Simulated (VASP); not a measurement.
# Bi2Se3 in VASP: single point with PBE

Aim: the single point of Bi2Se3 with PBE.

All numbers are computed with VASP 6.6.1; they aren't measurements. Logs are shortened: lines on timing, memory, paths and dates and some standing lists are left out, and cuts for length are marked.

## 1. The cell of the first run

The cell holds a sheet with vacuum, 5 atoms: a = 4.119 Å, b = 4.119 Å, c = 23.033 Å, α = 90.00°, β = 90.00°, γ = 120.00°.

## 2. Single point, PBE

Contents of INCAR:

```
  PREC = Accurate
  ENCUT = 400
  EDIFF = 1E-6
  ISMEAR = 0
  SIGMA = 0.03
  LREAL = False
  LASPH = True
  NELM = 120
  ALGO = Normal
  ISIF = 2
  LWAVE = False
  LCHARG = False
  LDIPOL = True
  IDIPOL = 3
  DIPOL = 0.5 0.5 0.500
  GGA = PE
  NBANDS = 32
  GGA_COMPAT = False
  NELMDL = -8
```

Contents of KPOINTS:

```
regular mesh
0
Gamma
  12 12 1
```

Contents of POSCAR:

```
Bi2Se3
1.0
    4.1191568640      0.0000000000      0.0000000000
   -2.0595784320      3.5672944864      0.0000000000
    0.0000000000      0.0000000000     23.0326338052
Se Bi
3 2
Direct
    0.6666666667      0.3333333333      0.3473332693
    0.0000000000      0.0000000000      0.5000000000
    0.3333333333      0.6666666667      0.6526667307
    0.3333333333      0.6666666667      0.4159368873
    0.6666666667      0.3333333333      0.5840631127
```

Potentials or basis: VASP PAW PBE potentials, release 64 (Se, Bi_d).

Started as:

```bash
$ cat potpaw_PBE.64/Se/POTCAR potpaw_PBE.64/Bi_d/POTCAR > POTCAR
$ mpirun -np 1 vasp_std > vasp.out
```

OUTCAR:

```text
PREC = Accurate
   ENCUT = 400
   EDIFF = 1E-6
   ISMEAR = 0
   LREAL = False
   LASPH = True
   NELM = 120
   ISIF = 2
   GGA = PE
   NELMDL = -8

 ion  position               nearest neighbor table
   1  0.667  0.333  0.347-   4 2.86   4 2.86   4 2.86
   2  0.000  0.000  0.500-   4 3.07   5 3.07   5 3.07   4 3.07   5 3.07   4 3.07
   3  0.333  0.667  0.653-   5 2.86   5 2.86   5 2.86
   4  0.333  0.667  0.416-   1 2.86   1 2.86   1 2.86   2 3.07   2 3.07   2 3.07
   5  0.667  0.333  0.584-   3 2.86   3 2.86   3 2.86   2 3.07   2 3.07   2 3.07

  LATTYP: Found a hexagonal cell.
 ALAT       =     4.1191568640
 C/A-ratio  =     5.5915893873

  Lattice vectors:

 A1 = (   4.1191568640,   0.0000000000,   0.0000000000)
 A2 = (  -2.0595784320,   3.5672944864,   0.0000000000)
 A3 = (   0.0000000000,   0.0000000000,  23.0326338052)

Analysis of symmetry for initial positions (statically):
=====================================================================
 Subroutine PRICEL returns:
 Original cell was already a primitive cell.

 Routine SETGRP: Setting up the symmetry group for a
 hexagonal supercell.

 Subroutine GETGRP returns: Found 12 space group operations
 (whereof 12 operations were pure point group operations)
 out of a pool of 24 trial point group operations.

The static configuration has the point symmetry D_3d.

Analysis of symmetry for dynamics (positions and initial velocities):
=====================================================================
 Subroutine PRICEL returns:
 Original cell was already a primitive cell.

 Routine SETGRP: Setting up the symmetry group for a
 hexagonal supercell.

 Subroutine GETGRP returns: Found 12 space group operations
 (whereof 12 operations were pure point group operations)
 out of a pool of 24 trial point group operations.

The dynamic configuration has the point symmetry D_3d.

 Subroutine INISYM returns: Found 12 space group operations
 (whereof 12 operations are pure point group operations),
 and found     1 'primitive' translations

----------------------------------------------------------------------------------------

                                     Primitive cell

  volume of cell :     338.4472

  direct lattice vectors                    reciprocal lattice vectors
     4.119156864  0.000000000  0.000000000     0.242768128  0.140162244  0.000000000
    -2.059578432  3.567294486  0.000000000     0.000000000  0.280324488  0.000000000
     0.000000000  0.000000000 23.032633805     0.000000000  0.000000000  0.043416659

  length of vectors
     4.119156864  4.119156864 23.032633805     0.280324488  0.280324488  0.043416659

  position of ions in fractional coordinates (direct lattice)
     0.666666667  0.333333333  0.347333269
     0.000000000  0.000000000  0.500000000
     0.333333333  0.666666667  0.652666731
     0.333333333  0.666666667  0.415936887
     0.666666667  0.333333333  0.584063113

  ion indices of the primitive-cell ions
   primitive index   ion index
                 1           1
                 2           2
                 3           3
                 4           4
                 5           5

----------------------------------------------------------------------------------------

 KPOINTS: regular mesh

Automatic generation of k-mesh.
 Grid dimensions read from file:
 generate k-points for:   12   12    1

 Generating k-lattice:

  Cartesian coordinates                     Fractional coordinates (reciprocal lattice)
     0.020230677  0.011680187  0.000000000     0.083333333 -0.000000000  0.000000000
     0.000000000  0.023360374  0.000000000     0.000000000  0.083333333  0.000000000
     0.000000000  0.000000000  0.043416659     0.000000000  0.000000000  1.000000000

  Length of vectors
     0.023360374  0.023360374  0.043416659

  Shift w.r.t. Gamma in fractional coordinates (k-lattice)
     0.000000000  0.000000000  0.000000000

 Subroutine IBZKPT returns following result:
 ===========================================

 Found     19 irreducible k-points:

 Following reciprocal coordinates:
            Coordinates               Weight
  0.000000  0.000000  0.000000      1.000000
  0.083333  0.000000  0.000000      6.000000
  0.166667  0.000000  0.000000      6.000000
  0.250000  0.000000  0.000000      6.000000
  0.333333  0.000000  0.000000      6.000000
  0.416667 -0.000000  0.000000      6.000000
[... 11 lines left out ...]
  0.333333  0.250000  0.000000     12.000000
  0.333333  0.333333  0.000000      2.000000
   k-points           NKPTS =     19   k-points in BZ     NKDIM =     19   number of bands    NBANDS=     32
   number of dos      NEDOS =    301   number of ions     NIONS =      5
   total plane-waves  NPLWV = 117600
   dimension x,y,z NGX =    28 NGY =   28 NGZ =  150
   dimension x,y,z NGXF=    56 NGYF=   56 NGZF=  300
   ions per type =               3   2
   NGX,Y,Z   is equivalent  to a cutoff of  11.30, 11.30, 10.83 a.u.
   NGXF,Y,Z  is equivalent  to a cutoff of  22.60, 22.60, 21.65 a.u.
 SYSTEM =  unknown system
   PREC   = accura    normal or accurate (medium, high low for compatibility)
   ISTART =      0    job   : 0-new  1-cont  2-samecut
   ICHARG =      2    charge: 1-file 2-atom 10-const
   ISPIN  =      1    spin polarized calculation?
   LNONCOLLINEAR =      F non collinear calculations
   LSORBIT =      F    spin-orbit coupling
   LASPH  =      T    aspherical Exc in radial PAW
   ENCUT  =  400.0 eV  29.40 Ry    5.42 a.u.   6.72  6.72 37.56*2*pi/ulx,y,z
   NELM   =    120;   NELMIN=  2; NELMDL= -8     # of ELM steps
   EDIFF  = 0.1E-05   stopping-criterion for ELM
   LREAL  =      F    real-space projection
   EDIFFG = 0.1E-04   stopping-criterion for IOM
   NSW    =      0    number of steps for IOM
   IBRION =     -1    ionic relax: 0-MD 1-quasi-New 2-CG
   NFREE  =      0    steps in history (QN), initial steepest desc. (CG)
   ISIF   =      2    stress and relaxation
   ISYM   =      2    0-nonsym 1-usesym 2-fastsym
   POTIM  = 0.5000    time-step for ionic-motion
   TEBEG  =    0.0;   TEEND  =   0.0 temperature during run
   PSTRESS=    0.0 pullay stress
   NELECT =      48.0000    total number of electrons
   NUPDOWN=      -1.0000    fix difference up-down
   EMIN   =  10.00;   EMAX   =-10.00  energy-range for DOS
   EFERMI =   0.00;   METHOD = LEGACY
   ISMEAR =     0;   SIGMA  =   0.03  broadening in eV -4-tet -1-fermi 0-gaus
   EFERMI_NEDOS =   21; number of points for ismear=-14 and -15
   IALGO  =     38    algorithm
   IMIX   =      4    mixing-type and parameters
     AMIX     =   0.40;   BMIX     =  1.00
     AMIX_MAG =   1.60;   BMIX_MAG =  1.00
  volume/ion in A,a.u.               =      67.69       456.79
  Fermi-wavevector in a.u.,A,eV,Ry     =   0.853739  1.613332  9.916874  0.728870
  Thomas-Fermi vector in A             =   1.970227
   LORBIT       =      0    0 simple, 1 ext, 2 COOP (PROOUT), +10 PAW based schemes
   GGA     = PE    functional components
   LHFCALC =     F    Hartree Fock is set to
   AEXX    =    0.0000 exact exchange contribution
   IVDW    =     0    specifies the selected vdW correction
   LEPSILON=     F    determine dielectric tensor
   LRPA    =     F    only Hartree local field effects (RPA)
 non-spin polarized calculation
 Gauss-broadening in eV      SIGMA  =   0.03
  energy-cutoff  :      400.00
  volume of cell :      338.45
 maximum number of plane-waves:      6183
 NGX is ok and might be reduce to    28

 dipolmoment           0.000000      0.000000      0.000000 electrons x Angstroem

 number of electron      47.9999998 magnetization

 dipolmoment           0.000000      0.000000     -0.000000 electrons x Angstroem

 Free energy of the ion-electron system (eV)
  ---------------------------------------------------
  ext. energy  EPLUGINS =         0.00000000
  ---------------------------------------------------
  free energy    TOTEN  =       -20.19285242 eV

  energy without entropy =      -20.19285242  energy(sigma->0) =      -20.19285242

 E-fermi :  -1.4167     XC(G=0):  -4.4619

 val. band max:       -1.6136632816   @ k =   0.1667   0.0833   0.0000
 cond. band min:      -0.6701140670   @ k =   0.0000   0.0000   0.0000
 fundamental gap:      0.9435492146
 Fermi energy:        -1.4166801350

 k-point     1 :       0.0000    0.0000    0.0000
  band No.  band energies     occupation
      1     -24.1837      2.00000
      2     -24.1837      2.00000
      3     -24.1821      2.00000
      4     -24.1821      2.00000
      5     -24.1716      2.00000
      6     -24.1691      2.00000
[... 24 lines left out ...]
     31       3.8189      0.00000
     32       3.9133      0.00000

 k-point     2 :       0.0833    0.0000    0.0000
  band No.  band energies     occupation
      1     -24.1845      2.00000
      2     -24.1827      2.00000
      3     -24.1818      2.00000
      4     -24.1803      2.00000
      5     -24.1705      2.00000
      6     -24.1680      2.00000
[... 24 lines left out ...]
     31       3.9324      0.00000
     32       3.9792      0.00000

 k-point     3 :       0.1667    0.0000    0.0000
  band No.  band energies     occupation
      1     -24.1872      2.00000
      2     -24.1849      2.00000
      3     -24.1769      2.00000
      4     -24.1753      2.00000
      5     -24.1680      2.00000
      6     -24.1654      2.00000
[... 24 lines left out ...]
     31       4.0788      0.00000
     32       4.1691      0.00000

 k-point     4 :       0.2500    0.0000    0.0000
  band No.  band energies     occupation
      1     -24.1916      2.00000
      2     -24.1885      2.00000
      3     -24.1707      2.00000
      4     -24.1698      2.00000
      5     -24.1691      2.00000
      6     -24.1658      2.00000
[... 24 lines left out ...]
     31       3.6584      0.00000
     32       4.5185      0.00000

 k-point     5 :       0.3333    0.0000    0.0000
  band No.  band energies     occupation
      1     -24.1966      2.00000
      2     -24.1927      2.00000
      3     -24.1733      2.00000
      4     -24.1687      2.00000
      5     -24.1674      2.00000
      6     -24.1646      2.00000
[... 409 lines left out ...]
     31       3.7233      0.00000
     32       5.4720      0.00000

 k-point    17 :       0.2500    0.2500    0.0000
  band No.  band energies     occupation
      1     -24.1908      2.00000
      2     -24.1881      2.00000
      3     -24.1742      2.00000
      4     -24.1694      2.00000
      5     -24.1683      2.00000
      6     -24.1682      2.00000
[... 24 lines left out ...]
     31       4.7968      0.00000
     32       4.8391      0.00000

 k-point    18 :       0.3333    0.2500    0.0000
  band No.  band energies     occupation
      1     -24.1897      2.00000
      2     -24.1872      2.00000
      3     -24.1768      2.00000
      4     -24.1697      2.00000
      5     -24.1682      2.00000
      6     -24.1660      2.00000
[... 24 lines left out ...]
     31       4.6812      0.00000
     32       5.7475      0.00000

 k-point    19 :       0.3333    0.3333    0.0000
  band No.  band energies     occupation
      1     -24.1853      2.00000
      2     -24.1853      2.00000
      3     -24.1809      2.00000
      4     -24.1712      2.00000
      5     -24.1634      2.00000
      6     -24.1631      2.00000
[... 24 lines left out ...]
     31       5.7195      0.00000
     32       5.7195      0.00000

------------------------ aborting loop because EDIFF is reached ----------------------------------------

 vacuum level on the upper side and lower side of the slab       (xc-potential included)        -0.098        -0.098

  FORCE on cell =-STRESS in cart. coord.  units (eV):
  Direction    XX          YY          ZZ          XY          YZ          ZX
  --------------------------------------------------------------------------------------
  -------------------------------------------------------------------------------------
  Total        1.8224917      1.8224917      1.1751912      0.0000000      0.0000000     -0.0000000
  in kB        8.6275057      8.6275057      5.5632452      0.0000000      0.0000000     -0.0000000
  external PRESSURE =       7.6060855 kB  Pullay stress =       0.0000000 kB

 VOLUME and BASIS-vectors are now :
 -----------------------------------------------------------------------------
  energy-cutoff  :      400.00
  volume of cell :      338.45
      direct lattice vectors                 reciprocal lattice vectors
     4.119156864  0.000000000  0.000000000     0.242768128  0.140162244  0.000000000
    -2.059578432  3.567294486  0.000000000     0.000000000  0.280324488  0.000000000
     0.000000000  0.000000000 23.032633805     0.000000000  0.000000000  0.043416659

 POSITION                                       TOTAL-FORCE (eV/Angst)
 -----------------------------------------------------------------------------------
      2.05958      1.18910      8.00000         0.000000     -0.000000     -0.129130
      0.00000      0.00000     11.51632         0.000000      0.000000      0.000000
     -0.00000      2.37820     15.03263        -0.000000      0.000000      0.129130
     -0.00000      2.37820      9.58012        -0.000000      0.000000     -0.086747
      2.05958      1.18910     13.45251        -0.000000     -0.000000      0.086747
 -----------------------------------------------------------------------------------
    total drift:                                0.000000     -0.000000     -0.000000

  FREE ENERGIE OF THE ION-ELECTRON SYSTEM (eV)
  ---------------------------------------------------
  free  energy   TOTEN  =       -20.1928524249 eV

  energy  without entropy=      -20.1928524249  energy(sigma->0) =      -20.19285242

 vacuum level on the upper side and lower side of the slab         4.310         4.310
```

Run time: 6.5 min. Hardware: 1 thread of Intel Xeon 8481C, shared host; peak memory 0.39 GiB.

Results:

```yaml
Free_energy: -20.1929 eV
Largest_force: 0.129 eV/Å
Band_gap_on_the_k_mesh: 0.94 eV (least direct gap 1.31 eV)
```

Forces in eV/Å, atoms in the order of the input:
```
Se   0.000  0.000 -0.129
Se   0.000  0.000  0.000
Se   0.000  0.000  0.129
Bi   0.000  0.000 -0.087
Bi   0.000  0.000  0.087
```

Caveat: spin-orbit coupling is left out, which moves the levels of the heavy elements.
